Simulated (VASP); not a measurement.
# Ir3O in VASP: single point with PBE+U

Aim: the single point of Ir3O with PBE+U.

Program: VASP 6.6.1. These are calculated values, not measurements. Logs are shortened: lines on timing, memory, paths and dates and some standing lists are left out, and cuts for length are marked.

## (1) The cell of the first run

The cell holds a slab with vacuum, 4 atoms: a = 2.737 Å, b = 2.737 Å, c = 19.188 Å, α = 90.00°, β = 90.00°, γ = 90.00°.

## (2) Single point, PBE+U

INCAR reads:

```
SYSTEM = Ir3O
ALGO = Normal
DIPOL = 0.5 0.5 0.351
EDIFF = 1E-6
ENCUT = 520
GGA = PE
GGA_COMPAT = .False.
IDIPOL = 3
ISIF = 2
ISMEAR = 0
LASPH = .True.
LCHARG = .False.
LDAU = .True.
LDAUJ = 0 0
LDAUL = 2 -1
LDAUPRINT = 1
LDAUTYPE = 2
LDAUU = 1 0
LDIPOL = .True.
LMAXMIX = 4
LREAL = .False.
LWAVE = .False.
NBANDS = 24
NELM = 200
NELMDL = -8
PREC = Accurate
SIGMA = 0.1
```

KPOINTS reads:

```
k-points
0
Gamma
  10 10 1
  0 0 0
```

POSCAR reads:

```
Ir3O
1.0
    2.7367600872      0.0000000000      0.0000000000
    0.0000000000      2.7367600872      0.0000000000
    0.0000000000      0.0000000000     19.1883373425
Ir O
3 1
Direct
    0.5000000000      0.5000000000      0.2084599582
    0.0000000000      0.0000000000      0.3045662601
    0.5000000000      0.5000000000      0.4006776202
    0.5000000000      0.5000000000      0.4913388865
```

Potentials or basis: VASP PAW PBE potentials, release 64 (Ir, O).

Launch:

```
$ cat potpaw_PBE.64/Ir/POTCAR potpaw_PBE.64/O/POTCAR > POTCAR
$ mpirun -np 1 vasp_std > vasp.out
```

OUTCAR:

```text
SYSTEM = Ir3O
   EDIFF = 1E-6
   ENCUT = 520
   GGA = PE
   ISIF = 2
   ISMEAR = 0
   LASPH = .True.
   LREAL = .False.
   NELM = 200
   NELMDL = -8
   PREC = Accurate

 ion  position               nearest neighbor table
   1  0.500  0.500  0.208-   2 2.67   2 2.67   2 2.67   2 2.67
   2  0.000  0.000  0.305-   1 2.67   1 2.67   1 2.67   1 2.67   3 2.67   3 2.67   3 2.67   3 2.67

   3  0.500  0.500  0.401-   4 1.74   2 2.67   2 2.67   2 2.67   2 2.67
   4  0.500  0.500  0.491-   3 1.74

  LATTYP: Found a simple tetragonal cell.
 ALAT       =     2.7367600872
 C/A-ratio  =     7.0113333764

  Lattice vectors:

 A1 = (   2.7367600872,   0.0000000000,   0.0000000000)
 A2 = (   0.0000000000,   2.7367600872,   0.0000000000)
 A3 = (   0.0000000000,   0.0000000000,  19.1883373425)

Analysis of symmetry for initial positions (statically):
=====================================================================
 Subroutine PRICEL returns:
 Original cell was already a primitive cell.

 Routine SETGRP: Setting up the symmetry group for a
 simple tetragonal supercell.

 Subroutine GETGRP returns: Found  8 space group operations
 (whereof  8 operations were pure point group operations)
 out of a pool of 16 trial point group operations.

The static configuration has the point symmetry C_4v.

Analysis of symmetry for dynamics (positions and initial velocities):
=====================================================================
 Subroutine PRICEL returns:
 Original cell was already a primitive cell.

 Routine SETGRP: Setting up the symmetry group for a
 simple tetragonal supercell.

 Subroutine GETGRP returns: Found  8 space group operations
 (whereof  8 operations were pure point group operations)
 out of a pool of 16 trial point group operations.

The dynamic configuration has the point symmetry C_4v.

 Subroutine INISYM returns: Found  8 space group operations
 (whereof  8 operations are pure point group operations),
 and found     1 'primitive' translations

----------------------------------------------------------------------------------------

                                     Primitive cell

  volume of cell :     143.7179

  direct lattice vectors                    reciprocal lattice vectors
     2.736760087  0.000000000  0.000000000     0.365395566  0.000000000  0.000000000
     0.000000000  2.736760087  0.000000000     0.000000000  0.365395566  0.000000000
     0.000000000  0.000000000 19.188337342     0.000000000  0.000000000  0.052114990

  length of vectors
     2.736760087  2.736760087 19.188337342     0.365395566  0.365395566  0.052114990

  position of ions in fractional coordinates (direct lattice)
     0.500000000  0.500000000  0.208459958
     0.000000000  0.000000000  0.304566260
     0.500000000  0.500000000  0.400677620
     0.500000000  0.500000000  0.491338887

  ion indices of the primitive-cell ions
   primitive index   ion index
                 1           1
                 2           2
                 3           3
                 4           4

----------------------------------------------------------------------------------------

 KPOINTS: k-points

Automatic generation of k-mesh.
[... 26 lines left out ...]
  0.300000  0.000000  0.000000      4.000000
  0.400000  0.000000  0.000000      4.000000
  0.500000  0.000000  0.000000      2.000000
[... 13 lines left out ...]
  0.500000  0.400000  0.000000      4.000000
  0.500000  0.500000  0.000000      1.000000
   k-points           NKPTS =     21   k-points in BZ     NKDIM =     21   number of bands    NBANDS=     24
   number of dos      NEDOS =    301   number of ions     NIONS =      4
   total plane-waves  NPLWV =  57600
   dimension x,y,z NGX =    20 NGY =   20 NGZ =  144
   dimension x,y,z NGXF=    40 NGYF=   40 NGZF=  288
   ions per type =               3   1
   NGX,Y,Z   is equivalent  to a cutoff of  12.15, 12.15, 12.48 a.u.
   NGXF,Y,Z  is equivalent  to a cutoff of  24.30, 24.30, 24.95 a.u.
 SYSTEM =  Ir3O
   PREC   = accura    normal or accurate (medium, high low for compatibility)
   ISTART =      0    job   : 0-new  1-cont  2-samecut
   ICHARG =      2    charge: 1-file 2-atom 10-const
   ISPIN  =      1    spin polarized calculation?
   LNONCOLLINEAR =      F non collinear calculations
   LSORBIT =      F    spin-orbit coupling
   LASPH  =      T    aspherical Exc in radial PAW
   ENCUT  =  520.0 eV  38.22 Ry    6.18 a.u.   5.09  5.09 35.68*2*pi/ulx,y,z
   NELM   =    200;   NELMIN=  2; NELMDL= -8     # of ELM steps
   EDIFF  = 0.1E-05   stopping-criterion for ELM
   LREAL  =      F    real-space projection
   EDIFFG = 0.1E-04   stopping-criterion for IOM
   NSW    =      0    number of steps for IOM
   IBRION =     -1    ionic relax: 0-MD 1-quasi-New 2-CG
   NFREE  =      0    steps in history (QN), initial steepest desc. (CG)
   ISIF   =      2    stress and relaxation
   ISYM   =      2    0-nonsym 1-usesym 2-fastsym
   POTIM  = 0.5000    time-step for ionic-motion
   TEBEG  =    0.0;   TEEND  =   0.0 temperature during run
   PSTRESS=    0.0 pullay stress
   NELECT =      33.0000    total number of electrons
   NUPDOWN=      -1.0000    fix difference up-down
   EMIN   =  10.00;   EMAX   =-10.00  energy-range for DOS
   EFERMI =   0.00;   METHOD = LEGACY
   ISMEAR =     0;   SIGMA  =   0.10  broadening in eV -4-tet -1-fermi 0-gaus
   EFERMI_NEDOS =   21; number of points for ismear=-14 and -15
   IALGO  =     38    algorithm
   IMIX   =      4    mixing-type and parameters
     AMIX     =   0.40;   BMIX     =  1.00
     AMIX_MAG =   1.60;   BMIX_MAG =  1.00
  volume/ion in A,a.u.               =      35.93       242.46
  Fermi-wavevector in a.u.,A,eV,Ry     =   1.002480  1.894413 13.673405  1.004967
  Thomas-Fermi vector in A             =   2.134970
   LORBIT       =      0    0 simple, 1 ext, 2 COOP (PROOUT), +10 PAW based schemes
 LDA+U is selected, type is set to LDAUTYPE =  2
   angular momentum for each species LDAUL =     2   -1
   U (eV)           for each species LDAUU =   1.0  0.0
   J (eV)           for each species LDAUJ =   0.0  0.0
   GGA     = PE    functional components
   LHFCALC =     F    Hartree Fock is set to
   AEXX    =    0.0000 exact exchange contribution
   IVDW    =     0    specifies the selected vdW correction
   LEPSILON=     F    determine dielectric tensor
   LRPA    =     F    only Hartree local field effects (RPA)
 non-spin polarized calculation
 Gauss-broadening in eV      SIGMA  =   0.10
  energy-cutoff  :      520.00
  volume of cell :      143.72
 maximum number of plane-waves:      3910
   NGX = 11   NGY = 11   NGZ = 71

 dipolmoment           0.000000      0.000000     -0.031412 electrons x Angstroem

atom =   1  type =  1  l = 2

 onsite density matrix

spin component  1
[... 83 lines left out ...]
  o =  0.6567  v =  0.0000 -0.5807  0.0000  0.8141  0.0000  0.0000  0.0000  0.0000  0.0000  0.0000      0.0000  0.0000  0.0000  0.0000  0.0000  0.0000  0.0000  0.0000  0.0000  0.0000
  o =  0.6567  v =  0.0000  0.0000  0.0000  0.0000  0.0000  0.0000 -0.5807  0.0000  0.8141  0.0000      0.0000  0.0000  0.0000  0.0000  0.0000  0.0000  0.0000  0.0000  0.0000  0.0000
  o =  0.6567  v =  0.0000 -0.8141 -0.0000 -0.5807  0.0000  0.0000  0.0000  0.0000  0.0000  0.0000      0.0000  0.0000  0.0000  0.0000  0.0000  0.0000  0.0000  0.0000  0.0000  0.0000
  o =  0.6567  v =  0.0000  0.0000  0.0000  0.0000  0.0000  0.0000 -0.8141 -0.0000 -0.5807  0.0000      0.0000  0.0000  0.0000  0.0000  0.0000  0.0000  0.0000  0.0000  0.0000  0.0000
  o =  0.6886  v =  0.0000  0.0000  1.0000 -0.0000 -0.0000  0.0000  0.0000  0.0000  0.0000  0.0000      0.0000  0.0000  0.0000  0.0000  0.0000  0.0000  0.0000  0.0000  0.0000  0.0000
  o =  0.6886  v =  0.0000  0.0000  0.0000  0.0000  0.0000  0.0000  0.0000  1.0000 -0.0000 -0.0000      0.0000  0.0000  0.0000  0.0000  0.0000  0.0000  0.0000  0.0000  0.0000  0.0000
  o =  0.7291  v =  0.0000  0.0000  0.0000  0.0000  0.0000  0.0000 -0.0000 -0.0000 -0.0000 -1.0000      0.0000  0.0000  0.0000  0.0000  0.0000  0.0000  0.0000  0.0000  0.0000  0.0000
  o =  0.7291  v =  0.0000 -0.0000 -0.0000 -0.0000 -1.0000  0.0000  0.0000  0.0000  0.0000  0.0000      0.0000  0.0000  0.0000  0.0000  0.0000  0.0000  0.0000  0.0000  0.0000  0.0000
  o =  0.8373  v =  0.0000  0.0000  0.0000  0.0000  0.0000  1.0000  0.0000  0.0000  0.0000  0.0000      0.0000  0.0000  0.0000  0.0000  0.0000  0.0000  0.0000  0.0000  0.0000  0.0000
  o =  0.8373  v =  1.0000  0.0000  0.0000  0.0000  0.0000  0.0000  0.0000  0.0000  0.0000  0.0000      0.0000  0.0000  0.0000  0.0000  0.0000  0.0000  0.0000  0.0000  0.0000  0.0000

 number of electron      32.9999995 magnetization

 dipolmoment           0.000000      0.000000      0.091217 electrons x Angstroem

 Free energy of the ion-electron system (eV)
  ---------------------------------------------------
  ext. energy  EPLUGINS =         0.00000000
  ---------------------------------------------------
  free energy    TOTEN  =       -26.61851887 eV

  energy without entropy =      -26.58695714  energy(sigma->0) =      -26.60273800

 E-fermi :  -1.2232     XC(G=0):  -5.7210

 val. band max:       -1.2293720521   @ k =   0.1000   0.1000   0.0000
 cond. band min:      -1.2172435038   @ k =   0.4000   0.1000   0.0000
 fundamental gap:      0.0121285483
 Fermi energy:        -1.2231724040

 k-point     1 :       0.0000    0.0000    0.0000
  band No.  band energies     occupation
      1     -20.0187      2.00000
      2     -10.9533      2.00000
      3      -8.8539      2.00000
      4      -8.1250      2.00000
      5      -8.0756      2.00000
      6      -6.5034      2.00000
[... 556 lines left out ...]
     23       7.3430      0.00000
     24       7.7597      0.00000

------------------------ aborting loop because EDIFF is reached ----------------------------------------

 vacuum level on the upper side and lower side of the slab       (xc-potential included)         1.060        -1.281

  FORCE on cell =-STRESS in cart. coord.  units (eV):
  Direction    XX          YY          ZZ          XY          YZ          ZX
  --------------------------------------------------------------------------------------
  -------------------------------------------------------------------------------------
  Total       -0.4756668     -0.4756668      3.8942332      0.0000000      0.0000000      0.0000000
  in kB       -5.3027679     -5.3027679     43.4131940      0.0000000      0.0000000      0.0000000
  external PRESSURE =      10.9358860 kB  Pullay stress =       0.0000000 kB

 VOLUME and BASIS-vectors are now :
 -----------------------------------------------------------------------------
  energy-cutoff  :      520.00
  volume of cell :      143.72
      direct lattice vectors                 reciprocal lattice vectors
     2.736760087  0.000000000  0.000000000     0.365395566  0.000000000  0.000000000
     0.000000000  2.736760087  0.000000000     0.000000000  0.365395566  0.000000000
     0.000000000  0.000000000 19.188337342     0.000000000  0.000000000  0.052114990

 POSITION                                       TOTAL-FORCE (eV/Angst)
 -----------------------------------------------------------------------------------
      1.36838      1.36838      4.00000         0.000000      0.000000     -0.390849
      0.00000      0.00000      5.84412        -0.000000      0.000000     -0.846522
      1.36838      1.36838      7.68834         0.000000      0.000000      0.697027
      1.36838      1.36838      9.42798         0.000000     -0.000000      0.540345
 -----------------------------------------------------------------------------------
    total drift:                                0.000000      0.000000      0.000283

  FREE ENERGIE OF THE ION-ELECTRON SYSTEM (eV)
  ---------------------------------------------------
  free  energy   TOTEN  =       -26.6185188675 eV

  energy  without entropy=      -26.5869571406  energy(sigma->0) =      -26.60273800

 vacuum level on the upper side and lower side of the slab         6.515         4.179
```

Run time: 4.1 min. Hardware: 1 thread of Intel Xeon 8481C, shared host; peak memory 0.26 GiB.

Results:

```yaml
Free_energy: -26.6185 eV
Largest_force: 0.847 eV/Å
Band_gap_on_the_k_mesh: zero (an odd number of electrons rules out a gap without spin polarisation)
```

Forces on the atoms (eV/Å):
```
Ir   0.000  0.000 -0.391
Ir   0.000  0.000 -0.847
Ir   0.000  0.000  0.697
O    0.000  0.000  0.540
```

Levels at points of the mesh, in eV from the Fermi level:
```
           k point  band 14  band 15  band 16  band 17  band 18  band 19
(0.00, 0.00, 0.00)    -1.21    -0.67    -0.12    -0.12    -0.07     0.97
(0.50, 0.00, 0.00)    -1.92    -0.66     0.20     0.52     1.33     1.36
(0.50, 0.50, 0.00)     0.53     0.53     1.18     1.30     2.19     3.02
```

Eigenvalues of the final occupation matrices:
```csv
site,spin,trace,eigenvalues
site 1 d,1,3.55,0.67 0.68 0.71 0.71 0.77
site 1 d,2,3.55,0.67 0.68 0.71 0.71 0.77
site 2 d,1,3.56,0.68 0.68 0.69 0.75 0.77
site 2 d,2,3.56,0.68 0.68 0.69 0.75 0.77
site 3 d,1,3.57,0.66 0.66 0.69 0.73 0.84
site 3 d,2,3.57,0.66 0.66 0.69 0.73 0.84
```

Caveat: spin-orbit coupling is left out, which moves the levels of the heavy elements; U without spin polarisation on a metal has little footing.
